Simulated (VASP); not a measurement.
Input of a VASP 6.6.1 run:

File INCAR:

```
SYSTEM = In5Sb3As2
ALGO = Normal
EDIFF = 1E-6
ENCUT = 520
GGA = PE
ISIF = 2
ISMEAR = 0
LASPH = .True.
LCHARG = .False.
LREAL = .False.
LWAVE = .False.
NBANDS = 56
NELM = 100
PREC = Accurate
SIGMA = 0.1
```

Contents of KPOINTS:

```
k-points
0
Gamma
  4 4 4
  0 0 0
```

Contents of POSCAR:

```
In5Sb3As2
1.0
    6.7471876707      0.0000000000     -0.1051737222
    0.0000000000      5.4842813506      0.0000000000
   -0.3812704957      0.0000000000      7.2720936983
In Sb As
5 3 2
Direct
   -0.0241746912      0.0000000000      0.0499802104
    0.3700934565      0.0000000000      0.2555797044
    0.7794453617      0.0000000000      0.4350774039
    0.1701495560      0.0000000000      0.6649403596
    0.5805559886      0.0000000000      0.8450591676
    0.2557263321      0.5000000000      0.4598013517
    0.6944764139      0.5000000000      0.6393338853
    0.4741809357      0.5000000000      0.0490625392
    0.8488630166      0.5000000000      0.2796902913
    0.1006836300      0.5000000000      0.8214750868
```

Potentials or basis: VASP PAW PBE potentials, release 64 (In_d, Sb, As).

Run with:

```bash
$ cat potpaw_PBE.64/In_d/POTCAR potpaw_PBE.64/Sb/POTCAR potpaw_PBE.64/As/POTCAR > POTCAR
$ mpirun -np 1 vasp_std > vasp.out
```

Question: Estimate the largest force.

Answer: 0.032 eV/Å.

Question: Predict the pressure.

Answer: -0.1 GPa.

Stress tensor (GPa, compression positive):
```
 0.03  0.00  0.05
 0.00 -0.27  0.00
 0.05  0.00  0.04
```

Timing: the PBE single point behind this (10 atoms in its input) took 8.3 min of wall time on one MPI rank of Intel Xeon 6975P-C. The host was shared with other jobs, which can slow a run.
